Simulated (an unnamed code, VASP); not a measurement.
## One calculation of B2AsN, two programs

INCAR

```
SYSTEM = B2AsN
ALGO = Normal
EDIFF = 1E-6
ENCUT = 520
GGA = PE
ISIF = 2
ISMEAR = -1
LASPH = .True.
LCHARG = .True.
LELF = .True.
LREAL = .False.
LVHAR = .True.
LWAVE = .False.
NBANDS = 16
NELM = 100
PREC = Accurate
SIGMA = 0.02
```

File KPOINTS:

```
k-points
0
Gamma
  10 10 10
  0 0 0
```

File POSCAR:

```
B2AsN
1.0
    1.4897810349      0.8368217242      4.9512440205
   -1.5301443267      0.9067329963      4.9512440205
    0.0403632918     -1.7435547205      4.9512440205
N As B
1 1 2
Direct
    0.0171155622     -0.0161629239      0.0117109278
    0.4989061795      0.4990163977      0.5004810491
    0.6152698805      0.6680553681      0.6274791015
    0.1187083777      0.0990911581      0.1103289217
```

Input for the unnamed code:

```yaml
crystal:
  lattice:
    - [1.4897810349, 0.8368217242, 4.9512440205]
    - [-1.5301443267, 0.9067329963, 4.9512440205]
    - [0.0403632918, -1.7435547205, 4.9512440205]
  atoms:
    - { symbol: "N", position: [0.0171155622, -0.0161629239, 0.0117109278] }
    - { symbol: As, position: [0.4989061795, 0.4990163977, 0.5004810491] }
    - { symbol: B, position: [0.6152698805, 0.6680553681, 0.6274791015] }
    - { symbol: B, position: [0.1187083777, 0.0990911581, 0.1103289217] }
kpoints:
  mp_grid: { grid: [10, 10, 10] }
  band_path:
    path:
      - [0.0, 0.0, 0.0]
      - [-0.5, -0.5, -0.5]
      - [-0.5, -0.187334324, -0.812665676]
      - [-0.187334324, 0.187334324, -0.5]
      - [0.0, 0.0, -0.5]
      - [0.0, 0.343667162, -0.343667162]
      - [-0.343667162, 0.0, -0.656332838]
      - [-0.5, 0.0, -0.5]
      - [0.119792, 0.075521, 0.115885]
      - [0.0, 0.5, 0.5]
    npoints: 1
hamiltonian:
  xc: pbe
scf:
  occupations: { method: fermi_dirac, width: 0.02 }
  n_extra_bands: 5
output:
  forces: true
  stress: true
  eigenvalues: true
  write_density: true
  write_potential: true
  elf: true
  volumetric_format: npy
```

Change from the starting cell: shear_xy strain -4.6%.

Alike in both runs: task single point; functional PBE; k mesh 10 × 10 × 10; occupations fermi-dirac, width 0.02 eV; no spin polarisation.

|  | VASP | unnamed code |
| --- | --- | --- |
| version | VASP 6.6.1 | unnamed code |
| potentials or method | VASP PAW PBE potentials, release 64 (N, As, B) | plane waves, PAW |
| plane-wave cutoff (eV) | 520 | 420 |
| valence electrons in the cell | 16 | 26 |

|  | VASP | unnamed code | unnamed code less VASP |
| --- | --- | --- | --- |
| pressure (GPa) | 4.9 | 3.9 | -0.93 |
| traceless stress, the component that is largest in VASP (GPa) | 2.87 | 2.89 | +0.021 |
| rms of the force components (eV/Å) | 0.132 | 0.099 | -0.0332 |

Atom by atom the forces differ by 0.035 eV/Å (rms over components). With one functional, cell and mesh, what is left measures potentials, basis and numerics. VASP's potentials hold 16 valence electrons a cell and the unnamed code's 26, so a difference there can come from the potentials and not from the codes.

Cost of the runs:

- unnamed code: 15 s of wall time on 4 threads (processor not recorded), started by `dft run input.yaml --threads 4 --pin off --max-ram 3686MiB --backend cpu --events-out ev --progress --plain --runs-dir out`.

Each run was timed once on a host shared with other jobs, which can slow it. A run may also have computed things that aren't shown. The unnamed code was a development build. These times show the scale of the cost.
